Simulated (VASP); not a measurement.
# SiO2 (P1) in VASP: further runs

Runs on SiO2. Level: PBE+D3(BJ). Tasks: single point.

All numbers are computed with VASP 6.6.1; they aren't measurements. Logs are shortened: lines on timing, memory, paths and dates and some standing lists are left out, and cuts for length are marked.

### Step 1. The cell of the first run

The typed cell holds 18 atoms: a = 5.327 Å, b = 8.630 Å, c = 8.895 Å, α = 119.02°, β = 107.42°, γ = 90.00°.

### Step 2. Single point, PBE+D3(BJ) (dynamics (nvt nose hoover) at 2600 K, volume x 1.1, from the last frame before)

INCAR

```
PREC = Accurate ; ENCUT = 520
EDIFF = 1E-6 ; ISMEAR = -1
SIGMA = 0.2241 ; LREAL = Auto
LASPH = True ; NELM = 100
ALGO = Normal ; ISIF = 2
LWAVE = False ; LCHARG = True
GGA = PE ; IVDW = 12
LELF = True ; LVHAR = True
NBANDS = 63
```

KPOINTS

```
Automatic mesh
0
Gamma
  2 2 2
  0.5 0.5 0.5
```

POSCAR

```
SiO2
1.0
    0.0000000000      0.0000000000      5.3265653958
    0.0000000000     -8.6298617652      0.0000000000
    7.3085432174      4.3149308826     -2.6632826979
Si O
6 12
Direct
    0.7443239245     -0.0109420300      0.9876623542
    0.4125067830      0.6626293196      0.3128336157
    0.0911033305      0.3274905414      0.6759037818
    0.2526845499      0.0106030451     -0.0018635725
    0.9295242132      0.6864287234      0.3349154445
    0.5936415556      0.3413249870      0.6866231547
    0.6310381184      0.7043507913      0.2298287018
    0.2533527580      0.3621579807      0.5704745633
    0.9243679395     -0.0138470762      0.8549855716
    0.5397057410      0.1338782994      0.0704776567
    0.2174183293      0.8043685468      0.4278625585
    0.9747880407      0.4656889970      0.8305675727
    0.0259819729      0.5141983347      0.2331966781
    0.7532420715      0.2125104992      0.5550444021
    0.4771290973      0.8661938021      0.9303309562
    0.0463228780      0.9649823872      0.0765978914
    0.7087445628      0.6407420893      0.4468084682
    0.4061568458      0.3139949098      0.7807150933
```

Potentials or basis: VASP PAW PBE potentials, release 64 (Si, O).

The run is started by

```sh
> cat potpaw_PBE.64/Si/POTCAR potpaw_PBE.64/O/POTCAR > POTCAR
> mpirun -np 1 vasp_std > vasp.out
```

OUTCAR:

```text
PREC = Accurate
   ENCUT = 520
   EDIFF = 1E-6
   ISMEAR = -1
   LREAL = Auto
   LASPH = True
   NELM = 100
   ISIF = 2
   GGA = PE
   IVDW = 12
 IVDW          = 12

 ion  position               nearest neighbor table
   1  0.744  0.989  0.988-  15 1.57  16 1.63  10 1.70   9 1.72   4 2.65   4 2.68
   2  0.413  0.663  0.313-   7 1.67  17 1.74  11 1.75  13 2.15   5 2.64   5 2.70
   3  0.091  0.327  0.676-   8 1.57  12 1.62  18 1.69  14 1.78   6 2.65   6 2.68
   4  0.253  0.011  0.998-  16 1.61  10 1.62  15 1.75   9 1.77   1 2.65   1 2.68
   5  0.930  0.686  0.335-  13 1.51  11 1.58   7 1.64  17 1.90   2 2.64   2 2.70
   6  0.594  0.341  0.687-  18 1.56  14 1.63   8 1.86  12 2.01   3 2.65   3 2.68
   7  0.631  0.704  0.230-   5 1.64   2 1.67
   8  0.253  0.362  0.570-   3 1.57   6 1.86
   9  0.924  0.986  0.855-   1 1.72   4 1.77
  10  0.540  0.134  0.070-   4 1.62   1 1.70
  11  0.217  0.804  0.428-   5 1.58   2 1.75
  12  0.975  0.466  0.831-   3 1.62   6 2.01
  13  0.026  0.514  0.233-   5 1.51   2 2.15
  14  0.753  0.213  0.555-   6 1.63   3 1.78
  15  0.477  0.866  0.930-   1 1.57   4 1.75
  16  0.046  0.965  0.077-   4 1.61   1 1.63
  17  0.709  0.641  0.447-   2 1.74   5 1.90
  18  0.406  0.314  0.781-   6 1.56   3 1.69

  LATTYP: Found a body centered orthorhombic cell.
 ALAT       =     5.3265653958
 B/A-ratio  =     1.6201550387
 C/A-ratio  =     2.7441860465

  Lattice vectors:

 A1 = (  -7.3085432174,  -4.3149308826,   2.6632826979)
 A2 = (  -7.3085432174,   4.3149308826,  -2.6632826979)
 A3 = (   7.3085432174,  -4.3149308826,  -2.6632826979)

Analysis of symmetry for initial positions (statically):
=====================================================================
 Subroutine PRICEL returns:
 Original cell was already a primitive cell.

 Routine SETGRP: Setting up the symmetry group for a
 body centered orthorhombic supercell.

 Subroutine GETGRP returns: Found  1 space group operations
 (whereof  1 operations were pure point group operations)
 out of a pool of  8 trial point group operations.

The static configuration has the point symmetry C_1 .

Analysis of symmetry for dynamics (positions and initial velocities):
=====================================================================
 Subroutine PRICEL returns:
 Original cell was already a primitive cell.

 Routine SETGRP: Setting up the symmetry group for a
 body centered orthorhombic supercell.

 Subroutine GETGRP returns: Found  1 space group operations
 (whereof  1 operations were pure point group operations)
 out of a pool of  8 trial point group operations.

The dynamic configuration has the point symmetry C_1 .

 Subroutine INISYM returns: Found  1 space group operations
 (whereof  1 operations are pure point group operations),
 and found     1 'primitive' translations

----------------------------------------------------------------------------------------

                                     Primitive cell

  volume of cell :     335.9556

  direct lattice vectors                    reciprocal lattice vectors
     0.000000000  0.000000000  5.326565396     0.068413087  0.000000000  0.187738238
     0.000000000 -8.629861765  0.000000000     0.068413087 -0.115876711  0.000000000
     7.308543217  4.314930883 -2.663282698     0.136826173  0.000000000  0.000000000

  length of vectors
     5.326565396  8.629861765  8.895308157     0.199814905  0.134565087  0.136826173

  position of ions in fractional coordinates (direct lattice)
     0.744323925  0.989057970  0.987662354
     0.412506783  0.662629320  0.312833616
     0.091103330  0.327490541  0.675903782
     0.252684550  0.010603045  0.998136428
     0.929524213  0.686428723  0.334915444
     0.593641556  0.341324987  0.686623155
[... 10 lines left out ...]
     0.708744563  0.640742089  0.446808468
     0.406156846  0.313994910  0.780715093

  ion indices of the primitive-cell ions
   primitive index   ion index
                 1           1
                 2           2
                 3           3
                 4           4
                 5           5
                 6           6
[... 10 lines left out ...]
                17          17
                18          18

----------------------------------------------------------------------------------------

 KPOINTS: Automatic mesh

Automatic generation of k-mesh.
 Grid dimensions read from file:
 generate k-points for:    2    2    2

 Generating k-lattice:

  Cartesian coordinates                     Fractional coordinates (reciprocal lattice)
     0.034206543  0.000000000  0.093869119     0.500000000  0.000000000  0.000000000
     0.034206543 -0.057938356  0.000000000     0.000000000  0.500000000  0.000000000
     0.068413087  0.000000000  0.000000000     0.000000000  0.000000000  0.500000000

  Length of vectors
     0.099907453  0.067282543  0.068413087

  Shift w.r.t. Gamma in fractional coordinates (k-lattice)
     0.500000000  0.500000000  0.500000000

 Subroutine IBZKPT returns following result:
 ===========================================

 Found      8 irreducible k-points:

 Following reciprocal coordinates:
            Coordinates               Weight
  0.250000  0.250000  0.250000      2.000000
  0.250000 -0.250000  0.500000      2.000000
 -0.250000  0.250000  0.250000      2.000000
 -0.250000 -0.250000  0.000000      2.000000
  0.250000  0.250000  0.500000      2.000000
  0.250000 -0.250000  0.250000      2.000000
 -0.250000 -0.250000  0.250000      2.000000
 -0.250000  0.250000  0.000000      2.000000
   k-points           NKPTS =      8   k-points in BZ     NKDIM =      8   number of bands    NBANDS=     63
   number of dos      NEDOS =    301   number of ions     NIONS =     18
   total plane-waves  NPLWV = 179200
   dimension x,y,z NGX =    40 NGY =   64 NGZ =   70
   dimension x,y,z NGXF=    80 NGYF=  128 NGZF=  140
   ions per type =               6  12
   NGX,Y,Z   is equivalent  to a cutoff of  12.48, 12.33, 13.08 a.u.
   NGXF,Y,Z  is equivalent  to a cutoff of  24.97, 24.66, 26.16 a.u.
 SYSTEM =  unknown system
   PREC   = accura    normal or accurate (medium, high low for compatibility)
   ISTART =      0    job   : 0-new  1-cont  2-samecut
   ICHARG =      2    charge: 1-file 2-atom 10-const
   ISPIN  =      1    spin polarized calculation?
   LNONCOLLINEAR =      F non collinear calculations
   LSORBIT =      F    spin-orbit coupling
   LASPH  =      T    aspherical Exc in radial PAW
   ENCUT  =  520.0 eV  38.22 Ry    6.18 a.u.   9.90 16.05 16.54*2*pi/ulx,y,z
   NELM   =    100;   NELMIN=  2; NELMDL= -5     # of ELM steps
   EDIFF  = 0.1E-05   stopping-criterion for ELM
   LREAL  =      T    real-space projection
   EDIFFG = 0.1E-04   stopping-criterion for IOM
   NSW    =      0    number of steps for IOM
   IBRION =     -1    ionic relax: 0-MD 1-quasi-New 2-CG
   NFREE  =      0    steps in history (QN), initial steepest desc. (CG)
   ISIF   =      2    stress and relaxation
   ISYM   =      2    0-nonsym 1-usesym 2-fastsym
   POTIM  = 0.5000    time-step for ionic-motion
   TEBEG  =    0.0;   TEEND  =   0.0 temperature during run
   PSTRESS=    0.0 pullay stress
   NELECT =      96.0000    total number of electrons
   NUPDOWN=      -1.0000    fix difference up-down
   EMIN   =  10.00;   EMAX   =-10.00  energy-range for DOS
   EFERMI =   0.00;   METHOD = LEGACY
   ISMEAR =    -1;   SIGMA  =   0.22  broadening in eV -4-tet -1-fermi 0-gaus
   EFERMI_NEDOS =   21; number of points for ismear=-14 and -15
   IALGO  =     38    algorithm
   IMIX   =      4    mixing-type and parameters
     AMIX     =   0.40;   BMIX     =  1.00
     AMIX_MAG =   1.60;   BMIX_MAG =  1.00
  volume/ion in A,a.u.               =      18.66       125.95
  Fermi-wavevector in a.u.,A,eV,Ry     =   1.078296  2.037684 15.819792  1.162722
  Thomas-Fermi vector in A             =   2.214231
   LORBIT       =      0    0 simple, 1 ext, 2 COOP (PROOUT), +10 PAW based schemes
   GGA     = PE    functional components
   LHFCALC =     F    Hartree Fock is set to
   AEXX    =    0.0000 exact exchange contribution
   IVDW    =    12    specifies the selected vdW correction
   LEPSILON=     F    determine dielectric tensor
   LRPA    =     F    only Hartree local field effects (RPA)
 non-spin polarized calculation
  energy-cutoff  :      520.00
  volume of cell :      335.96
 maximum number of plane-waves:      9053
   NGX = 19   NGY = 33   NGZ = 33

 number of electron      96.0000005 magnetization

 Free energy of the ion-electron system (eV)
  ---------------------------------------------------
  ext. energy  EPLUGINS =         0.00000000
  ---------------------------------------------------
  free energy    TOTEN  =      -122.40091257 eV

  energy without entropy =     -122.33322212  energy(sigma->0) =     -122.36706735

 E-fermi :   0.8018     XC(G=0):  -7.3533

 val. band max:       -0.3015882937   @ k =  -0.2500  -0.2500   0.0000
 cond. band min:       1.7548499534   @ k =  -0.2500   0.2500   0.0000
 fundamental gap:      2.0564382472
 Fermi energy:         0.8018391207

 k-point     1 :       0.2500    0.2500    0.2500
  band No.  band energies     occupation
      1     -21.3794      2.00000
      2     -21.0048      2.00000
      3     -20.7579      2.00000
      4     -20.6369      2.00000
      5     -19.9326      2.00000
      6     -19.9128      2.00000
[... 52 lines left out ...]
     59       6.8328      0.00000
     60       6.9721      0.00000

 k-point     2 :       0.2500   -0.2500    0.5000
  band No.  band energies     occupation
      1     -21.3794      2.00000
      2     -21.0048      2.00000
      3     -20.7579      2.00000
      4     -20.6369      2.00000
      5     -19.9323      2.00000
      6     -19.9131      2.00000
[... 367 lines left out ...]
     59       6.7910      0.00000
     60       6.9488      0.00000

 k-point     8 :      -0.2500    0.2500    0.0000
  band No.  band energies     occupation
      1     -21.3796      2.00000
      2     -21.0049      2.00000
      3     -20.7575      2.00000
      4     -20.6368      2.00000
      5     -19.9318      2.00000
      6     -19.9136      2.00000
[... 52 lines left out ...]
     59       6.9217      0.00000
     60       7.0215      0.00000
 [bands above 60 left out]

------------------------ aborting loop because EDIFF is reached ----------------------------------------

 Edisp (eV)   -1.57305

 E8    (eV) :    -0.5059

  FORCE on cell =-STRESS in cart. coord.  units (eV):
  Direction    XX          YY          ZZ          XY          YZ          ZX
  --------------------------------------------------------------------------------------
  -------------------------------------------------------------------------------------
  Total      26.93868    29.14058   -53.12013     3.44492     0.51886    -7.00909
  in kB     128.47098   138.97187  -253.33066    16.42886     2.47445   -33.42645
  external pressure =        4.70 kB  Pullay stress =        0.00 kB

 VOLUME and BASIS-vectors are now :
 -----------------------------------------------------------------------------
  energy-cutoff  :      520.00
  volume of cell :      335.96
      direct lattice vectors                 reciprocal lattice vectors
     0.000000000  0.000000000  5.326565396     0.068413087  0.000000000  0.187738238
     0.000000000 -8.629861765  0.000000000     0.068413087 -0.115876711  0.000000000
     7.308543217  4.314930883 -2.663282698     0.136826173  0.000000000  0.000000000

 POSITION                                       TOTAL-FORCE (eV/Angst)
 -----------------------------------------------------------------------------------
      7.21837     -4.27374      1.33427        -0.831266     -1.930456      1.797045
      2.28636     -4.36854      1.36408         2.726370      1.700552      0.214907
      4.93987      0.09028     -1.31485         0.773925     -0.079752     -1.573696
      7.29492      4.21539     -1.31238        -2.820783      1.149111      0.192135
      2.44774     -4.47865      4.05920         2.068789      1.090163     -6.434346
      5.01822      0.01714      1.33340        -0.721674     -1.683020      1.387394
[... 10 lines left out ...]
      3.26552     -3.60157      2.58520         0.540135      0.332147     -0.725309
      5.70589      0.65900      0.08416         5.343836      5.529085     -0.868927
 -----------------------------------------------------------------------------------
    total drift:                               -0.002876     -0.010021     -0.002409

  FREE ENERGIE OF THE ION-ELECTRON SYSTEM (eV)
  ---------------------------------------------------
  free  energy   TOTEN  =      -123.9739671958 eV

  energy  without entropy=     -123.9062767457  energy(sigma->0) =     -123.94012197
```

Wall time 4 min (1 thread of Intel Xeon Platinum 8259CL at 2.50GHz (Skylake/Cascade Lake), shared host); peak memory 0.44 GiB.

What came out:

```
Free energy                : -123.9740 eV
Pressure                   : 0.5 GPa
Largest force              : 9.321 eV/Å
Band gap on the k mesh     : 2.06 eV, indirect (the least direct gap lies 3.3 meV higher)
Dispersion energy per atom : -0.087 eV
```

Forces in eV/Å, atoms in the order of the input:
```
Si  -0.831 -1.930  1.797
Si   2.726  1.701  0.215
Si   0.774 -0.080 -1.574
Si  -2.821  1.149  0.192
Si   2.069  1.090 -6.434
Si  -0.722 -1.683  1.387
O   -3.259 -3.703 -1.579
O   -4.639 -4.030  2.746
O   -3.823 -4.276  0.463
O    3.861 -6.546  0.240
O    1.794 -3.287  3.087
O    0.848 -0.823 -2.844
O   -3.968  4.050  5.400
O   -1.581  1.037  1.182
O   -4.310  6.686 -2.497
O    7.997  4.783 -0.187
O    0.540  0.332 -0.725
O    5.344  5.529 -0.869
```

Stress tensor (GPa, compression positive):
```
 12.85   1.64  -3.34
  1.64  13.90   0.25
 -3.34   0.25 -25.33
```

Levels at points of the mesh, in eV from the valence-band top:
| k point | band 46 | band 47 | band 48 | band 49 | band 50 | band 51 |
| --- | --- | --- | --- | --- | --- | --- |
| (0.25, 0.25, 0.25) | -0.40 | -0.20 | -0.01 | 2.16 | 2.62 | 3.30 |

Caveat: the k points lie up to 0.63 Å⁻¹ apart; forces of over 1 eV/Å act on the atoms, so gaps and moduli don't describe the material at rest. A k mesh can miss the band edges.

### Step 3. Single point, PBE+D3(BJ) (dynamics (nvt nose hoover) at 2600 K, volume x 1.1, from the last frame before)

INCAR

```
SYSTEM = SiO2
PREC     = Accurate       ! precision mode
ENCUT    = 520            ! plane-wave cutoff, eV
EDIFF    = 1E-7           ! SCF threshold, eV
ISMEAR   = -1             ! smearing method
SIGMA    = 0.2241         ! smearing width, eV
LREAL    = Auto         
LASPH    = .True.         ! aspherical terms in the spheres
NELM     = 60             ! most SCF steps
ALGO     = Normal         ! electronic algorithm
ISIF     = 2              ! what is computed and relaxed
LWAVE    = .False.        ! write WAVECAR
LCHARG   = .False.        ! write CHGCAR
GGA      = PE             ! functional
IVDW     = 12             ! dispersion correction
NBANDS   = 63             ! bands
```

KPOINTS is that of step 2.

POSCAR

```
SiO2
1.0
    0.0000000000      0.0000000000      5.3265653958
    0.0000000000     -8.6298617652      0.0000000000
    7.3085432174      4.3149308826     -2.6632826979
Si O
6 12
Direct
    0.7486596404     -0.0129509439      0.9706647124
    0.3882679151      0.6546437081      0.3104106978
    0.1107005375      0.3269464574      0.6903032314
    0.2463963038     -0.0147006430     -0.0344822480
    0.8858883594      0.6774837735      0.3396377262
    0.6005427353      0.3623193492      0.7081682144
    0.5806652175      0.7332596979      0.1962612736
    0.3103783432      0.3720290150      0.5603932108
    0.9218155475     -0.0290290317      0.8121788191
    0.5302535073      0.1750001393      0.0354524824
    0.2387705086      0.8305936652      0.4051067240
    0.9288245987      0.4448641775      0.8863167128
    0.0892593623      0.4987977286      0.2344831178
    0.7725186694      0.2343983114      0.5292705926
    0.4506998762      0.8186004731      0.9384405067
    0.0718226071      0.9887306066      0.1409977296
    0.7198159751      0.6484166154      0.4657571145
    0.4194844549      0.2953247667      0.8221960001
```

Potentials or basis: VASP PAW PBE potentials, release 64 (Si, O).

The run is started by

```sh
> cat potpaw_PBE.64/Si/POTCAR potpaw_PBE.64/O/POTCAR > POTCAR
> mpirun -np 1 vasp_std > vasp.out
```

Wall time 4.3 min (1 thread of Intel Xeon Platinum 8259CL at 2.50GHz (Skylake/Cascade Lake), shared host); peak memory 0.43 GiB.

It converged, with:

* Free energy: -123.0132 eV
* Pressure: -22.4 GPa
* Largest force: 6.088 eV/Å
* Band gap on the k mesh: 2.86 eV, indirect (least direct gap 2.88 eV)
* Dispersion energy per atom: -0.090 eV

Forces in eV/Å, atoms in the order of the input:
```
Si   2.288  0.206  0.078
Si   0.171 -1.507 -0.515
Si   0.103 -0.177 -1.132
Si   2.092  0.471 -0.339
Si  -2.070 -1.008  2.305
Si  -0.037  2.244  1.920
O    3.303  5.096  0.439
O    3.333  1.514 -0.976
O    3.068  1.436 -0.184
O   -1.798  5.339 -0.008
O    0.148  1.495 -2.262
O   -4.220 -0.994  0.137
O    1.619 -1.881  0.140
O    3.591 -0.221  0.812
O   -0.465 -4.379  0.851
O   -4.787 -3.002 -0.360
O   -2.942 -1.597 -0.178
O   -3.397 -3.035 -0.726
```

Stress tensor (GPa, compression positive):
```
-16.00  -4.48  -0.90
 -4.48 -14.48   1.23
 -0.90   1.23 -36.79
```

Levels at points of the mesh, in eV from the valence-band top:
```csv
k point,band 46,band 47,band 48,band 49,band 50,band 51
"(0.25, 0.25, 0.25)",-0.21,-0.14,0.00,3.17,3.40,3.59
```

Caveat: the k points lie up to 0.63 Å⁻¹ apart; forces of over 1 eV/Å act on the atoms, so gaps and moduli don't describe the material at rest. A k mesh can miss the band edges.

(Continued in part 2 of 2.)
